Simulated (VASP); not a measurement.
Here is a VASP 6.6.1 calculation.

INCAR

```
ALGO = Normal ; EDIFF = 1E-7
ENCUT = 520 ; GGA = PS
ISIF = 2 ; ISMEAR = 1
LASPH = True ; LCHARG = True
LELF = True ; LREAL = False
LVHAR = True ; LWAVE = False
NBANDS = 35 ; NELM = 100
PREC = Accurate ; SIGMA = 0.17
```

Contents of KPOINTS:

```
k-points
0
Gamma
  12 12 4
```

The input POSCAR:

```
MoS2
1.0
    3.1283671121      0.0000000000      0.0000000000
   -1.5641835561      2.7092453914      0.0000000000
    0.0000000000      0.0000000000     12.9811593315
Mo S
2 4
Direct
    0.3333333333      0.6666666667      0.2500000000
    0.6666666667      0.3333333333      0.7500000000
    0.3333333333      0.6666666667      0.6259932117
    0.6666666667      0.3333333333      0.1259932117
    0.3333333333      0.6666666667      0.8740067883
    0.6666666667      0.3333333333      0.3740067883
```

Potentials or basis: VASP PAW PBE potentials, release 64 (Mo_sv, S).

Run with:

```bash
$ cat potpaw_PBE.64/Mo_sv/POTCAR potpaw_PBE.64/S/POTCAR > POTCAR
$ mpirun -np 1 vasp_std > vasp.out
```

Task: Predict the pressure.

Result: -3.8 GPa.

Task: Estimate the largest force.

Result: 0.831 eV/Å.

Task: Predict the band gap on the k mesh.

Result: 1.14 eV (least direct gap 1.87 eV).

Stress tensor (GPa, compression positive):
```
-1.56  0.00  0.00
 0.00 -1.56  0.00
 0.00  0.00 -8.19
```

Caveat: the stress differs along the axes, from -8 to -2 GPa; the PAW data sets were made with another functional, which shifts forces and pressure a little; this functional lacks dispersion, which binds layers or chains, so the pressure and a relaxed spacing across them are unreliable. A k mesh can miss the band edges.

The PBEsol single point behind this (6 atoms in its input) took 2.1 min of wall time on one MPI rank of Intel Xeon 8481C. The host was shared with other jobs.
